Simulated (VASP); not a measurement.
## TaS2: single point with PBE+D3(BJ)

The system is TaS2, a slab with vacuum.

```
S Ta
1.0
     3.43300    0.00000    0.00000
    -1.71650    2.97307    0.00000
     0.00000    0.00000   32.18031
S Ta
2 1
Cartesian
  1.7165 0.9910 14.5477
  0.0000 1.9820 17.6327
  0.0000 0.0000 16.0902
```

- Program: VASP 6.6.1
- Task: single point
- Functional: PBE
- Dispersion: D3(BJ)
- Potentials or basis: VASP PAW PBE potentials, release 64 (S, Ta_pv)
- Cutoff: 400 eV
- k mesh: 15 × 15 × 1
- Occupations: gaussian, width 0.1 eV
- Spin: no spin polarisation

```yaml
Largest_force: 0.547 eV/Å
Band_gap_on_the_k_mesh: zero (an odd number of electrons rules out a gap without spin polarisation)
Dispersion_energy_per_atom: -0.270 eV
```

Forces in eV/Å, atoms in the order of the input:
```
S    0.000  0.000  0.547
S    0.000  0.000 -0.547
Ta   0.000  0.000  0.000
```

Levels at points of the mesh, in eV from the Fermi level:
| k point | band 7 | band 8 | band 9 | band 10 | band 11 | band 12 | band 13 | band 14 | band 15 | band 16 |
| --- | --- | --- | --- | --- | --- | --- | --- | --- | --- | --- |
| (0.00, 0.00, 0.00) | -3.76 | -3.76 | -2.50 | -0.84 | -0.84 | 0.09 | 0.09 | 0.45 | 3.78 | 3.78 |

It took 3.2 min on 1 thread of Intel Xeon 8481C, on a shared host, peak memory 0.37 GiB.

Caveat: spin-orbit coupling is left out, which moves the levels of the heavy elements; an odd number of electrons without spin polarisation forces a metal; a magnetic or distorted state may lie lower.
